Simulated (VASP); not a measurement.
# TeWO in VASP: further runs

The runs below take TeWO through single point, with LDA, PBEsol.

All numbers are computed with VASP 6.6.1; they aren't measurements. Logs are shortened: lines on timing, memory, paths and dates and some standing lists are left out, and cuts for length are marked.

### Step 1. The cell of the first run

The cell holds a slab with vacuum, 3 atoms: a = 3.130 Å, b = 3.130 Å, c = 30.645 Å, α = 90.00°, β = 90.00°, γ = 120.00°.

### Step 2. Single point, LDA

Contents of INCAR:

```
SYSTEM = TeWO
PREC = Accurate
ENCUT = 520
EDIFF = 1E-6
ISMEAR = -1
SIGMA = 0.02
LREAL = .FALSE.
LASPH = .TRUE.
NELM = 60
ALGO = Normal
ISIF = 2
LWAVE = .FALSE.
LCHARG = .FALSE.
LDIPOL = .TRUE.
IDIPOL = 3
DIPOL = 0.5 0.5 0.294
GGA = CA
NBANDS = 20
```

Contents of KPOINTS:

```
Automatic mesh
0
G
  12 12 1
  0 0 0
```

Contents of POSCAR:

```
TeWO
1.0
    3.1298146857      0.0000000000      0.0000000000
   -1.5649073428      2.7104990269      0.0000000000
    0.0000000000      0.0000000000     30.6454919224
W O Te
1 1 1
Direct
    0.3333333333      0.6666666667      0.3035758868
    0.6666666667      0.3333333333      0.3377494483
    0.6666666667      0.3333333333      0.2397177909
```

Potentials or basis: VASP PAW LDA potentials, release 64 (W_sv, O, Te).

The run is started by

```
$ cat potpaw_LDA.64/W_sv/POTCAR potpaw_LDA.64/O/POTCAR potpaw_LDA.64/Te/POTCAR > POTCAR
$ mpirun -np 1 vasp_std > vasp.out
```

OUTCAR:

```text
SYSTEM = TeWO
   PREC = Accurate
   ENCUT = 520
   EDIFF = 1E-6
   ISMEAR = -1
   LREAL = .FALSE.
   LASPH = .TRUE.
   NELM = 60
   ISIF = 2
   GGA = CA

 ion  position               nearest neighbor table
   1  0.333  0.667  0.304-   2 2.09   2 2.09   2 2.09   3 2.66   3 2.66   3 2.66
   2  0.667  0.333  0.338-   1 2.09   1 2.09   1 2.09
   3  0.667  0.333  0.240-   1 2.66   1 2.66   1 2.66

  LATTYP: Found a hexagonal cell.
 ALAT       =     3.1298146857
 C/A-ratio  =     9.7914717004

  Lattice vectors:

 A1 = (   3.1298146857,   0.0000000000,   0.0000000000)
 A2 = (  -1.5649073428,   2.7104990269,   0.0000000000)
 A3 = (   0.0000000000,   0.0000000000,  30.6454919224)

Analysis of symmetry for initial positions (statically):
=====================================================================
 Subroutine PRICEL returns:
 Original cell was already a primitive cell.

 Routine SETGRP: Setting up the symmetry group for a
 hexagonal supercell.

 Subroutine GETGRP returns: Found  6 space group operations
 (whereof  6 operations were pure point group operations)
 out of a pool of 24 trial point group operations.

The static configuration has the point symmetry C_3v.

Analysis of symmetry for dynamics (positions and initial velocities):
=====================================================================
 Subroutine PRICEL returns:
 Original cell was already a primitive cell.

 Routine SETGRP: Setting up the symmetry group for a
 hexagonal supercell.

 Subroutine GETGRP returns: Found  6 space group operations
 (whereof  6 operations were pure point group operations)
 out of a pool of 24 trial point group operations.

The dynamic configuration has the point symmetry C_3v.

 Subroutine INISYM returns: Found  6 space group operations
 (whereof  6 operations are pure point group operations),
 and found     1 'primitive' translations

----------------------------------------------------------------------------------------

                                     Primitive cell

  volume of cell :     259.9767

  direct lattice vectors                    reciprocal lattice vectors
     3.129814686  0.000000000  0.000000000     0.319507735  0.184467877  0.000000000
    -1.564907343  2.710499027  0.000000000     0.000000000  0.368935753  0.000000000
     0.000000000  0.000000000 30.645491922     0.000000000  0.000000000  0.032631227

  length of vectors
     3.129814686  3.129814686 30.645491922     0.368935753  0.368935753  0.032631227

  position of ions in fractional coordinates (direct lattice)
     0.333333333  0.666666667  0.303575887
     0.666666667  0.333333333  0.337749448
     0.666666667  0.333333333  0.239717791

  ion indices of the primitive-cell ions
   primitive index   ion index
                 1           1
                 2           2
                 3           3

----------------------------------------------------------------------------------------

 KPOINTS: Automatic mesh

Automatic generation of k-mesh.
 Grid dimensions read from file:
 generate k-points for:   12   12    1

 Generating k-lattice:

  Cartesian coordinates                     Fractional coordinates (reciprocal lattice)
     0.026625645  0.015372323  0.000000000     0.083333333 -0.000000000  0.000000000
     0.000000000  0.030744646  0.000000000     0.000000000  0.083333333  0.000000000
     0.000000000  0.000000000  0.032631227     0.000000000  0.000000000  1.000000000

  Length of vectors
     0.030744646  0.030744646  0.032631227

  Shift w.r.t. Gamma in fractional coordinates (k-lattice)
     0.000000000  0.000000000  0.000000000

 Subroutine IBZKPT returns following result:
 ===========================================

 Found     19 irreducible k-points:

 Following reciprocal coordinates:
            Coordinates               Weight
  0.000000  0.000000  0.000000      1.000000
  0.083333  0.000000  0.000000      6.000000
  0.166667  0.000000  0.000000      6.000000
  0.250000 -0.000000  0.000000      6.000000
  0.333333  0.000000  0.000000      6.000000
  0.416667  0.000000  0.000000      6.000000
[... 11 lines left out ...]
  0.333333  0.250000  0.000000     12.000000
  0.333333  0.333333  0.000000      2.000000
   k-points           NKPTS =     19   k-points in BZ     NKDIM =     19   number of bands    NBANDS=     20
   number of dos      NEDOS =    301   number of ions     NIONS =      3
   total plane-waves  NPLWV = 138240
   dimension x,y,z NGX =    24 NGY =   24 NGZ =  240
   dimension x,y,z NGXF=    48 NGYF=   48 NGZF=  480
   ions per type =               1   1   1
   NGX,Y,Z   is equivalent  to a cutoff of  12.75, 12.75, 13.02 a.u.
   NGXF,Y,Z  is equivalent  to a cutoff of  25.50, 25.50, 26.04 a.u.
 SYSTEM =  TeWO
   PREC   = accura    normal or accurate (medium, high low for compatibility)
   ISTART =      0    job   : 0-new  1-cont  2-samecut
   ICHARG =      2    charge: 1-file 2-atom 10-const
   ISPIN  =      1    spin polarized calculation?
   LNONCOLLINEAR =      F non collinear calculations
   LSORBIT =      F    spin-orbit coupling
   LASPH  =      T    aspherical Exc in radial PAW
   ENCUT  =  520.0 eV  38.22 Ry    6.18 a.u.   5.82  5.82 56.98*2*pi/ulx,y,z
   NELM   =     60;   NELMIN=  2; NELMDL= -5     # of ELM steps
   EDIFF  = 0.1E-05   stopping-criterion for ELM
   LREAL  =      F    real-space projection
   EDIFFG = 0.1E-04   stopping-criterion for IOM
   NSW    =      0    number of steps for IOM
   IBRION =     -1    ionic relax: 0-MD 1-quasi-New 2-CG
   NFREE  =      0    steps in history (QN), initial steepest desc. (CG)
   ISIF   =      2    stress and relaxation
   ISYM   =      2    0-nonsym 1-usesym 2-fastsym
   POTIM  = 0.5000    time-step for ionic-motion
   TEBEG  =    0.0;   TEEND  =   0.0 temperature during run
   PSTRESS=    0.0 pullay stress
   NELECT =      26.0000    total number of electrons
   NUPDOWN=      -1.0000    fix difference up-down
   EMIN   =  10.00;   EMAX   =-10.00  energy-range for DOS
   EFERMI =   0.00;   METHOD = LEGACY
   ISMEAR =    -1;   SIGMA  =   0.02  broadening in eV -4-tet -1-fermi 0-gaus
   EFERMI_NEDOS =   21; number of points for ismear=-14 and -15
   IALGO  =     38    algorithm
   IMIX   =      4    mixing-type and parameters
     AMIX     =   0.40;   BMIX     =  1.00
     AMIX_MAG =   1.60;   BMIX_MAG =  1.00
  volume/ion in A,a.u.               =      86.66       584.80
  Fermi-wavevector in a.u.,A,eV,Ry     =   0.759897  1.435996  7.856585  0.577443
  Thomas-Fermi vector in A             =   1.858793
   LORBIT       =      0    0 simple, 1 ext, 2 COOP (PROOUT), +10 PAW based schemes
   GGA     = CA    functional components
   LHFCALC =     F    Hartree Fock is set to
   AEXX    =    0.0000 exact exchange contribution
   IVDW    =     0    specifies the selected vdW correction
   LEPSILON=     F    determine dielectric tensor
   LRPA    =     F    only Hartree local field effects (RPA)
 non-spin polarized calculation
  energy-cutoff  :      520.00
  volume of cell :      259.98
 maximum number of plane-waves:      7048
 NGX is ok and might be reduce to    24
   NGX = 11   NGY = 11   NGZ =113

 number of electron      25.9999998 magnetization

 dipolmoment           0.000000      0.000000      0.117283 electrons x Angstroem

 Free energy of the ion-electron system (eV)
  ---------------------------------------------------
  ext. energy  EPLUGINS =         0.00000000
  ---------------------------------------------------
  free energy    TOTEN  =       -25.52462492 eV

  energy without entropy =      -25.52462492  energy(sigma->0) =      -25.52462492

 E-fermi :  -1.8511     XC(G=0):  -2.6190

 val. band max:       -2.1696492128   @ k =   0.0000   0.0000   0.0000
 cond. band min:      -1.4843148402   @ k =   0.4167   0.0000   0.0000
 fundamental gap:      0.6853343726
 Fermi energy:        -1.8510679819

 k-point     1 :       0.0000    0.0000    0.0000
  band No.  band energies     occupation
      1     -76.7210      2.00000
      2     -41.3363      2.00000
      3     -40.9716      2.00000
      4     -40.9716      2.00000
      5     -21.5462      2.00000
      6     -17.1936      2.00000
[... 12 lines left out ...]
     19       2.0570      0.00000
     20       2.0570      0.00000

 k-point     2 :       0.0833    0.0000    0.0000
  band No.  band energies     occupation
      1     -76.7195      2.00000
      2     -41.3309      2.00000
      3     -41.0010      2.00000
      4     -40.9781      2.00000
      5     -21.5031      2.00000
      6     -17.0770      2.00000
[... 12 lines left out ...]
     19       1.8836      0.00000
     20       1.9913      0.00000

 k-point     3 :       0.1667    0.0000    0.0000
  band No.  band energies     occupation
      1     -76.7154      2.00000
      2     -41.3163      2.00000
      3     -41.0806      2.00000
      4     -40.9957      2.00000
      5     -21.3924      2.00000
      6     -16.7247      2.00000
[... 12 lines left out ...]
     19       2.0837      0.00000
     20       2.5566      0.00000

 k-point     4 :       0.2500   -0.0000    0.0000
  band No.  band energies     occupation
      1     -76.7099      2.00000
      2     -41.2967      2.00000
      3     -41.1871      2.00000
      4     -41.0198      2.00000
      5     -21.2579      2.00000
      6     -16.1375      2.00000
[... 12 lines left out ...]
     19       2.7965      0.00000
     20       3.3155      0.00000

 k-point     5 :       0.3333    0.0000    0.0000
  band No.  band energies     occupation
      1     -76.7043      2.00000
      2     -41.2996      2.00000
      3     -41.2691      2.00000
      4     -41.0436      2.00000
      5     -21.1426      2.00000
      6     -15.3478      2.00000
[... 12 lines left out ...]
     19       3.7611      0.00000
     20       3.9930      0.00000

 k-point     6 :       0.4167    0.0000    0.0000
  band No.  band energies     occupation
      1     -76.7002      2.00000
      2     -41.3708      2.00000
      3     -41.2587      2.00000
      4     -41.0611      2.00000
      5     -21.0700      2.00000
      6     -14.4959      2.00000
[... 12 lines left out ...]
     19       3.4251      0.00000
     20       4.4662      0.00000

 k-point     7 :       0.5000   -0.0000    0.0000
  band No.  band energies     occupation
      1     -76.6987      2.00000
      2     -41.3980      2.00000
      3     -41.2535      2.00000
      4     -41.0674      2.00000
      5     -21.0458      2.00000
      6     -14.0452      2.00000
[... 12 lines left out ...]
     19       3.6890      0.00000
     20       4.9015      0.00000
[... 162 lines left out ...]
 k-point    15 :       0.3333    0.1667    0.0000
  band No.  band energies     occupation
      1     -76.6987      2.00000
      2     -41.3460      2.00000
      3     -41.2534      2.00000
      4     -41.1223      2.00000
      5     -21.0356      2.00000
      6     -14.2036      2.00000
[... 12 lines left out ...]
     19       4.3220      0.00000
     20       5.4971      0.00000

 k-point    16 :       0.4167    0.1667    0.0000
  band No.  band energies     occupation
      1     -76.6974      2.00000
      2     -41.3640      2.00000
      3     -41.2489      2.00000
      4     -41.1335      2.00000
      5     -21.0141      2.00000
      6     -13.7873      2.00000
[... 12 lines left out ...]
     19       5.4482      0.00000
     20       5.7059      0.00000

 k-point    17 :       0.2500    0.2500    0.0000
  band No.  band energies     occupation
      1     -76.6987      2.00000
      2     -41.3218      2.00000
      3     -41.2531      2.00000
      4     -41.1476      2.00000
      5     -21.0323      2.00000
      6     -14.2507      2.00000
[... 12 lines left out ...]
     19       4.0588      0.00000
     20       5.3668      0.00000

 k-point    18 :       0.3333    0.2500    0.0000
  band No.  band energies     occupation
      1     -76.6966      2.00000
      2     -41.3275      2.00000
      3     -41.2462      2.00000
      4     -41.1887      2.00000
      5     -20.9959      2.00000
      6     -13.6405      2.00000
[... 12 lines left out ...]
     19       5.0832      0.00000
     20       6.0952      0.00000

 k-point    19 :       0.3333    0.3333    0.0000
  band No.  band energies     occupation
      1     -76.6959      2.00000
      2     -41.3010      2.00000
      3     -41.2436      2.00000
      4     -41.2328      2.00000
      5     -20.9813      2.00000
      6     -13.4045      2.00000
[... 12 lines left out ...]
     19       5.1246      0.00000
     20       6.9392      0.00000

------------------------ aborting loop because EDIFF is reached ----------------------------------------

 vacuum level on the upper side and lower side of the slab       (xc-potential included)         1.223        -1.237

  FORCE on cell =-STRESS in cart. coord.  units (eV):
  Direction    XX          YY          ZZ          XY          YZ          ZX
  --------------------------------------------------------------------------------------
  -------------------------------------------------------------------------------------
  Total        0.4195863      0.4195863      0.2958792      0.0000000      0.0000000     -0.0000000
  in kB        2.5858145      2.5858145      1.8234362      0.0000000      0.0000000     -0.0000000
  external PRESSURE =       2.3316884 kB  Pullay stress =       0.0000000 kB

 VOLUME and BASIS-vectors are now :
 -----------------------------------------------------------------------------
  energy-cutoff  :      520.00
  volume of cell :      259.98
      direct lattice vectors                 reciprocal lattice vectors
     3.129814686  0.000000000  0.000000000     0.319507735  0.184467877  0.000000000
    -1.564907343  2.710499027  0.000000000     0.000000000  0.368935753  0.000000000
     0.000000000  0.000000000 30.645491922     0.000000000  0.000000000  0.032631227

 POSITION                                       TOTAL-FORCE (eV/Angst)
 -----------------------------------------------------------------------------------
     -0.00000      1.80700      9.30323         0.000000      0.000000     -0.074730
      1.56491      0.90350     10.35050        -0.000000      0.000000      0.156695
      1.56491      0.90350      7.34627         0.000000      0.000000     -0.081965
 -----------------------------------------------------------------------------------
    total drift:                               -0.000000     -0.000000     -0.000548

  FREE ENERGIE OF THE ION-ELECTRON SYSTEM (eV)
  ---------------------------------------------------
  free  energy   TOTEN  =       -25.5246249169 eV

  energy  without entropy=      -25.5246249152  energy(sigma->0) =      -25.52462492

 vacuum level on the upper side and lower side of the slab         3.912         1.411
```

Run time: 64 s. Hardware: 1 thread of Intel Xeon 6975P-C (Granite Rapids), shared host; peak memory 0.35 GiB.

Results:

```yaml
Free_energy: -25.5246 eV
Largest_force: 0.157 eV/Å
Band_gap_on_the_k_mesh: 0.69 eV (least direct gap 1.64 eV)
```

Forces on the atoms (eV/Å):
```
W    0.000  0.000 -0.075
O    0.000  0.000  0.157
Te   0.000  0.000 -0.082
```

Caveat: spin-orbit coupling is left out, which moves the levels of the heavy elements.

### Step 3. Single point, PBEsol

This run uses another cell than the first one.

Contents of INCAR:

```
  PREC = Accurate
  ENCUT = 520
  EDIFF = 1E-7
  ISMEAR = -1
  SIGMA = 0.02
  LREAL = F
  LASPH = T
  NELM = 60
  ALGO = Normal
  ISIF = 2
  LWAVE = F
  LCHARG = F
  LDIPOL = T
  IDIPOL = 3
  DIPOL = 0.5 0.5 0.294
  GGA = PS
  NBANDS = 20
```

Contents of KPOINTS:

```
Automatic mesh
0
Gamma
  12 12 1
```

Contents of POSCAR:

```
TeWO
1.0
    3.1478255420      0.0000000000      0.0000000000
   -1.5739127710      2.7260968861      0.0000000000
    0.0000000000      0.0000000000     30.6454919224
W O Te
1 1 1
Direct
    0.3333333333      0.6666666667      0.3034722229
    0.6666666667      0.3333333333      0.3382241876
    0.6666666667      0.3333333333      0.2393467155
```

Potentials or basis: VASP PAW PBE potentials, release 64 (W_sv, O, Te).

The run is started by

```
$ cat potpaw_PBE.64/W_sv/POTCAR potpaw_PBE.64/O/POTCAR potpaw_PBE.64/Te/POTCAR > POTCAR
$ mpirun -np 1 vasp_std > vasp.out
```

It took 1.8 min on 1 thread of Intel Xeon 6975P-C (Granite Rapids), shared host; peak memory 0.43 GiB.

Results (log left out):

| Quantity | Value |
| --- | --- |
| Free energy | -24.4693 eV |
| Largest force | 0.105 eV/Å |
| Band gap on the k mesh | 0.70 eV (least direct gap 1.64 eV) |

Forces in eV/Å, atoms in the order of the input:
```
W    0.000  0.000 -0.062
O    0.000  0.000  0.105
Te   0.000  0.000 -0.043
```

Levels at points of the mesh, in eV from the valence-band top:
```tsv
k point	band 10	band 11	band 12	band 13	band 14	band 15	band 16	band 17
(0.00, 0.00, 0.00)	-4.56	-1.13	-1.13	0.00	2.25	2.25	2.40	3.46
(0.50, 0.00, 0.00)	-5.02	-3.18	-1.43	-1.23	0.71	2.26	2.73	3.95
```

Caveat: the PAW data sets were made with another functional, which shifts forces and pressure a little; spin-orbit coupling is left out, which moves the levels of the heavy elements.
